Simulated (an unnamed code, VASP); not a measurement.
**SiC: VASP beside the unnamed code**

The input INCAR:

```
PREC = Accurate
ENCUT = 520
EDIFF = 1E-6
ISMEAR = 0
SIGMA = 0.05
LREAL = False
LASPH = True
NELM = 80
ALGO = Normal
ISIF = 2
LWAVE = False
LCHARG = False
GGA = CA
NBANDS = 16
```

KPOINTS

```
regular mesh
0
Gamma
  12 12 6
```

POSCAR

```
SiC
1.0
    3.1125233865      0.0000000000      0.0000000000
   -1.5562616933      2.6955243226      0.0000000000
    0.0000000000      0.0000000000      4.8362388379
Si C
2 2
Direct
    0.3333333333      0.6666666667      0.0046041256
    0.6666666667      0.3333333333      0.5046041256
    0.3333333333      0.6666666667      0.4102991467
    0.6666666667      0.3333333333      0.9102991467
```

Input for the unnamed code:

```yaml
crystal:
  lattice:
    - [3.1125233865, 0.0, 0.0]
    - [-1.5562616933, 2.6955243226, 0.0]
    - [0.0, 0.0, 4.8362388379]
  atoms:
    - { symbol: Si, position: [0.3333333333, 0.6666666667, 0.0046041256] }
    - { symbol: Si, position: [0.6666666667, 0.3333333333, 0.5046041256] }
    - { symbol: C, position: [0.3333333333, 0.6666666667, 0.4102991467] }
    - { symbol: C, position: [0.6666666667, 0.3333333333, 0.9102991467] }
basis:
  ecutwfc: 520.0
kpoints:
  mp_grid: { grid: [12, 12, 6] }
hamiltonian:
  xc: lda
  pseudopotentials: { kind: paw, paw: { folder: soft_1 } }
scf:
  occupations: { method: gaussian, width: 0.05 }
output:
  forces: true
  stress: true
  eigenvalues: true
```

Alike in both runs: task single point; functional LDA; k mesh 12 × 12 × 6; occupations gaussian, width 0.05 eV; no spin polarisation.

|  | VASP | unnamed code |
| --- | --- | --- |
| version | VASP 6.6.1 | unnamed code |
| potentials or method | VASP PAW LDA potentials, release 64 (Si, C), cutoff 520 eV | scalar-relativistic, plane waves, PAW |
| valence electrons in the cell | 16 | 16 |

|  | VASP | unnamed code | unnamed code less VASP |
| --- | --- | --- | --- |
| gap on the k mesh at the Fermi level (eV) | 1.25 | 1.27 | +0.014 |
| least direct gap on the mesh (eV) | 3.05 | 3.05 | -0.003 |
| pressure (GPa) | -0.3 | -0.7 | -0.39 |
| traceless stress, the component that is largest in VASP (GPa) | 8.03 | 7.98 | -0.046 |
| rms of the force components (eV/Å) | 0.926 | 0.927 | +0.0001 |

LDA's correlation is that of Perdew and Zunger in VASP and of Perdew and Wang (1992) in the unnamed code. Atom by atom the forces differ by 0.000 eV/Å (rms over components).

Run times:

- unnamed code: 9.8 s of wall time on 1 thread of an Arm Neoverse N1, started by `dft run input.yaml --threads 1 --pin off --max-ram 2048MiB --backend cpu --events-out ev --progress --plain --runs-dir out`.

Each time is that of a single run on a host shared with other jobs, which can slow it. A run may also have computed things that aren't shown. The unnamed code was a development build. These times show the scale of the cost.
